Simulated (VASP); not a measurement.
# W3F2 (R-3c) in VASP: further runs, part 2 of 2

VASP 6.6.1. Earlier steps stand in the parts before.

## (3) Single point, PBE

This run uses another cell than the first one, of 14.56 Å³/atom.

Contents of INCAR:

```
SYSTEM = W3F2
  PREC = Accurate
  ENCUT = 520
  EDIFF = 1E-7
  ISMEAR = 0
  SIGMA = 0.1
  LREAL = .FALSE.
  LASPH = .TRUE.
  NELM = 60
  ALGO = Normal
  ISIF = 2
  LWAVE = .FALSE.
  LCHARG = .FALSE.
  GGA = PE
  NBANDS = 67
```

Contents of KPOINTS:

```
Automatic mesh
0
G
  6 6 6
  0 0 0
```

Contents of POSCAR:

```
W3F2
1.0
    2.8732163336      1.6588522236      5.0922414670
   -2.8732163336      1.6588522236      5.0922414670
    0.0000000000     -3.3177044474      5.0922414670
W F
6 4
Direct
    0.0061156249      0.4938843751      0.7500000000
    0.7500000000      0.0061156249      0.4938843751
    0.4938843751      0.7500000000      0.0061156249
    0.9938843751      0.5061156249      0.2500000000
    0.2500000000      0.9938843751      0.5061156249
    0.5061156249      0.2500000000      0.9938843751
    0.9288927187      0.9288927187      0.9288927187
    0.5711072813      0.5711072813      0.5711072813
    0.0711072813      0.0711072813      0.0711072813
    0.4288927187      0.4288927187      0.4288927187
```

Potentials or basis: VASP PAW PBE potentials, release 64 (W_sv, F).

The run is started by

```
$ cat potpaw_PBE.64/W_sv/POTCAR potpaw_PBE.64/F/POTCAR > POTCAR
$ mpirun -np 1 vasp_std > vasp.out
```

OUTCAR:

```text
SYSTEM = W3F2
   PREC = Accurate
   ENCUT = 520
   EDIFF = 1E-7
   ISMEAR = 0
   LREAL = .FALSE.
   LASPH = .TRUE.
   NELM = 60
   ISIF = 2
   GGA = PE

 ion  position               nearest neighbor table
   1  0.006  0.494  0.750-   9 2.18  10 2.18   2 2.55   3 2.55   4 3.04   4 3.04   5 3.35   6 3.35
                             6 3.35   5 3.35
   2  0.750  0.006  0.494-  10 2.18   9 2.18   1 2.55   3 2.55   5 3.04   5 3.04   4 3.35   4 3.35
                             6 3.35   6 3.35
   3  0.494  0.750  0.006-   9 2.18  10 2.18   1 2.55   2 2.55   6 3.04   6 3.04   4 3.35   4 3.35
                             5 3.35   5 3.35
   4  0.994  0.506  0.250-   7 2.18   8 2.18   6 2.55   5 2.55   1 3.04   1 3.04   2 3.35   3 3.35
                             2 3.35   3 3.35
   5  0.250  0.994  0.506-   8 2.18   7 2.18   4 2.55   6 2.55   2 3.04   2 3.04   1 3.35   1 3.35
                             3 3.35   3 3.35
   6  0.506  0.250  0.994-   7 2.18   8 2.18   4 2.55   5 2.55   3 3.04   3 3.04   1 3.35   1 3.35
                             2 3.35   2 3.35
   7  0.929  0.929  0.929-   6 2.18   4 2.18   5 2.18
   8  0.571  0.571  0.571-   5 2.18   4 2.18   6 2.18
   9  0.071  0.071  0.071-   3 2.18   1 2.18   2 2.18
  10  0.429  0.429  0.429-   2 2.18   1 2.18   3 2.18

  LATTYP: Found a trigonal (rhomboedric) cell.
 ALAT       =     6.0776710965
 COS(alpha) =     0.5530157080

  Lattice vectors:

 A1 = (   2.8732163336,   1.6588522236,   5.0922414670)
 A2 = (  -2.8732163336,   1.6588522236,   5.0922414670)
 A3 = (   0.0000000000,  -3.3177044474,   5.0922414670)

Analysis of symmetry for initial positions (statically):
=====================================================================
 Subroutine PRICEL returns:
 Original cell was already a primitive cell.

 Routine SETGRP: Setting up the symmetry group for a
 trigonal (rhombohedral) supercell.

 Subroutine GETGRP returns: Found 12 space group operations
 (whereof  6 operations were pure point group operations)
 out of a pool of 12 trial point group operations.

The static configuration has the point symmetry S_6 .
 The point group associated with its full space group is D_3d.

Analysis of symmetry for dynamics (positions and initial velocities):
=====================================================================
 Subroutine PRICEL returns:
 Original cell was already a primitive cell.

 Routine SETGRP: Setting up the symmetry group for a
 trigonal (rhombohedral) supercell.

 Subroutine GETGRP returns: Found 12 space group operations
 (whereof  6 operations were pure point group operations)
 out of a pool of 12 trial point group operations.

The dynamic configuration has the point symmetry S_6 .
 The point group associated with its full space group is D_3d.

 Subroutine INISYM returns: Found 12 space group operations
 (whereof  6 operations are pure point group operations),
 and found     1 'primitive' translations

----------------------------------------------------------------------------------------

                                     Primitive cell

  volume of cell :     145.6251

  direct lattice vectors                    reciprocal lattice vectors
     2.873216334  1.658852224  5.092241467     0.174021007  0.100471075  0.065459059
    -2.873216334  1.658852224  5.092241467    -0.174021007  0.100471075  0.065459059
[... 84 lines left out ...]
   number of dos      NEDOS =    301   number of ions     NIONS =     10
   total plane-waves  NPLWV = 110592
   dimension x,y,z NGX =    48 NGY =   48 NGZ =   48
   dimension x,y,z NGXF=    96 NGYF=   96 NGZF=   96
   ions per type =               6   4
   NGX,Y,Z   is equivalent  to a cutoff of  13.13, 13.13, 13.13 a.u.
   NGXF,Y,Z  is equivalent  to a cutoff of  26.26, 26.26, 26.26 a.u.
 SYSTEM =  W3F2
   PREC   = accura    normal or accurate (medium, high low for compatibility)
   ISTART =      0    job   : 0-new  1-cont  2-samecut
   ICHARG =      2    charge: 1-file 2-atom 10-const
   ISPIN  =      1    spin polarized calculation?
   LNONCOLLINEAR =      F non collinear calculations
   LSORBIT =      F    spin-orbit coupling
   LASPH  =      T    aspherical Exc in radial PAW
   ENCUT  =  520.0 eV  38.22 Ry    6.18 a.u.  11.30 11.30 11.30*2*pi/ulx,y,z
   NELM   =     60;   NELMIN=  2; NELMDL= -5     # of ELM steps
   EDIFF  = 0.1E-06   stopping-criterion for ELM
   LREAL  =      F    real-space projection
   EDIFFG = 0.1E-05   stopping-criterion for IOM
   NSW    =      0    number of steps for IOM
   IBRION =     -1    ionic relax: 0-MD 1-quasi-New 2-CG
   NFREE  =      0    steps in history (QN), initial steepest desc. (CG)
   ISIF   =      2    stress and relaxation
   ISYM   =      2    0-nonsym 1-usesym 2-fastsym
   POTIM  = 0.5000    time-step for ionic-motion
   TEBEG  =    0.0;   TEEND  =   0.0 temperature during run
   PSTRESS=    0.0 pullay stress
   NELECT =     112.0000    total number of electrons
   NUPDOWN=      -1.0000    fix difference up-down
   EMIN   =  10.00;   EMAX   =-10.00  energy-range for DOS
   EFERMI =   0.00;   METHOD = LEGACY
   ISMEAR =     0;   SIGMA  =   0.10  broadening in eV -4-tet -1-fermi 0-gaus
   EFERMI_NEDOS =   21; number of points for ismear=-14 and -15
   IALGO  =     38    algorithm
   IMIX   =      4    mixing-type and parameters
     AMIX     =   0.40;   BMIX     =  1.00
     AMIX_MAG =   1.60;   BMIX_MAG =  1.00
  volume/ion in A,a.u.               =      14.56        98.27
  Fermi-wavevector in a.u.,A,eV,Ry     =   1.499922  2.834442 30.609935  2.249767
  Thomas-Fermi vector in A             =   2.611489
   LORBIT       =      0    0 simple, 1 ext, 2 COOP (PROOUT), +10 PAW based schemes
   GGA     = PE    functional components
   LHFCALC =     F    Hartree Fock is set to
   AEXX    =    0.0000 exact exchange contribution
   IVDW    =     0    specifies the selected vdW correction
   LEPSILON=     F    determine dielectric tensor
   LRPA    =     F    only Hartree local field effects (RPA)
 non-spin polarized calculation
 Gauss-broadening in eV      SIGMA  =   0.10
  energy-cutoff  :      520.00
  volume of cell :      145.63
 maximum number of plane-waves:      3970
 NGX is ok and might be reduce to    48

 number of electron     112.0000004 magnetization

 Free energy of the ion-electron system (eV)
  ---------------------------------------------------
  ext. energy  EPLUGINS =         0.00000000
  ---------------------------------------------------
  free energy    TOTEN  =       -83.13389835 eV

  energy without entropy =      -83.08759753  energy(sigma->0) =      -83.11074794

 E-fermi :   8.1910     XC(G=0): -12.2421

 val. band max:        8.1881195217   @ k =   0.5000   0.1667   0.1667
 cond. band min:       8.2072978804   @ k =  -0.3333   0.5000   0.3333
 fundamental gap:      0.0191783587
 Fermi energy:         8.1910009999

 k-point     1 :       0.0000    0.0000    0.0000
  band No.  band energies     occupation
      1     -66.3494      2.00000
      2     -66.3277      2.00000
      3     -66.2415      2.00000
      4     -66.2415      2.00000
      5     -66.2307      2.00000
      6     -66.2307      2.00000
[... 1669 lines left out ...]
     66      10.3700      0.00000
     67      10.5385      0.00000

 [... further k-points ...]

------------------------ aborting loop because EDIFF is reached ----------------------------------------

  FORCE on cell =-STRESS in cart. coord.  units (eV):
  Direction    XX          YY          ZZ          XY          YZ          ZX
  --------------------------------------------------------------------------------------
  -------------------------------------------------------------------------------------
  Total        0.9182386      0.9182386      0.2640435      0.0000000     -0.0000000      0.0000000
  in kB       10.1025230     10.1025230      2.9050244      0.0000000     -0.0000000      0.0000000
  external PRESSURE =       7.7033568 kB  Pullay stress =       0.0000000 kB

 VOLUME and BASIS-vectors are now :
 -----------------------------------------------------------------------------
  energy-cutoff  :      520.00
  volume of cell :      145.63
      direct lattice vectors                 reciprocal lattice vectors
     2.873216334  1.658852224  5.092241467     0.174021007  0.100471075  0.065459059
    -2.873216334  1.658852224  5.092241467    -0.174021007  0.100471075  0.065459059
     0.000000000 -3.317704447  5.092241467     0.000000000 -0.200942151  0.065459059

 POSITION                                       TOTAL-FORCE (eV/Angst)
 -----------------------------------------------------------------------------------
     -1.40147     -1.65885      6.36530        -0.050533      0.000000     -0.000000
      2.13734     -0.38428      6.36530         0.025266     -0.043763      0.000000
     -0.73588      2.04313      6.36530         0.025266      0.043763      0.000000
      1.40147      1.65885      8.91142         0.050533      0.000000      0.000000
     -2.13734      0.38428      8.91142        -0.025266      0.043763      0.000000
      0.73588     -2.04313      8.91142        -0.025266     -0.043763      0.000000
      0.00000     -0.00000     14.19044         0.000000      0.000000     -0.017621
      0.00000     -0.00000      8.72465         0.000000     -0.000000      0.017621
      0.00000     -0.00000      1.08629         0.000000     -0.000000      0.017621
      0.00000     -0.00000      6.55208         0.000000      0.000000     -0.017621
 -----------------------------------------------------------------------------------
    total drift:                                0.000000     -0.000000      0.000000

  FREE ENERGIE OF THE ION-ELECTRON SYSTEM (eV)
  ---------------------------------------------------
  free  energy   TOTEN  =       -83.1338983522 eV

  energy  without entropy=      -83.0875975283  energy(sigma->0) =      -83.11074794
```

It took 4.4 min on 1 thread of Intel Xeon Platinum 8488C (Sapphire Rapids), shared host; peak memory 0.45 GiB.

Results:

```yaml
Free_energy: -83.1339 eV
Pressure: 0.8 GPa
Largest_force: 0.051 eV/Å
Band_gap_on_the_k_mesh: zero (bands 56 and 57 overlap by 0.72 eV)
```

Forces on the atoms (eV/Å):
```
W   -0.051  0.000  0.000
W    0.025 -0.044  0.000
W    0.025  0.044  0.000
W    0.051  0.000  0.000
W   -0.025  0.044  0.000
W   -0.025 -0.044  0.000
F    0.000  0.000 -0.018
F    0.000  0.000  0.018
F    0.000  0.000  0.018
F    0.000  0.000 -0.018
```

Caveat: spin-orbit coupling is left out, which moves the levels of the heavy elements.
